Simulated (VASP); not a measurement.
Co: single point with PBE

The system is Co.

```
CELL_PARAMETERS angstrom
3.80242 0.00000 0.00000
-1.90121 3.29299 0.00000
0.00000 0.00000 2.33072
ATOMIC_POSITIONS crystal
Co 0.00000 0.00000 0.00000
Co 0.33333 0.66667 0.50000
Co 0.66667 0.33333 0.50000
```

This isn't the form of Co at room conditions, which is hcp.

```json
{
  "Program": "VASP 6.6.1",
  "Task": "single point",
  "Functional": "PBE",
  "Potentials or basis": "VASP PAW PBE potentials, release 64 (Co)",
  "Cutoff": "520 eV",
  "k mesh": "11 × 11 × 15",
  "Occupations": "fermi-dirac, width 0.1 eV",
  "Spin": "no spin polarisation",
  "Dipole correction": "no",
  "Further INCAR settings": "ALGO = Normal; EDIFF = 1e-07; NBANDS = 20"
}
```

- Pressure: 22.8 GPa
- Band gap on the k mesh: zero (an odd number of electrons rules out a gap without spin polarisation)

Stress tensor (GPa, compression positive):
```
23.18  0.00  0.00
 0.00 23.18  0.00
 0.00  0.00 22.08
```

Levels at points of the mesh, in eV from the Fermi level:
```tsv
k point	band 12	band 13	band 14	band 15	band 16	band 17
(0.00, 0.00, 0.00)	-1.09	-1.05	-1.05	0.50	0.50	7.49
```

It took 120 s on 1 thread of AMD EPYC 7R43 64-Core Processor (Zen 3), on a shared host, peak memory 0.14 GiB.

Caveat: the cell stands under pressure; the run has no spin polarisation. Spin polarisation is off, so any magnetic state and its effect on volume and gap are missing.
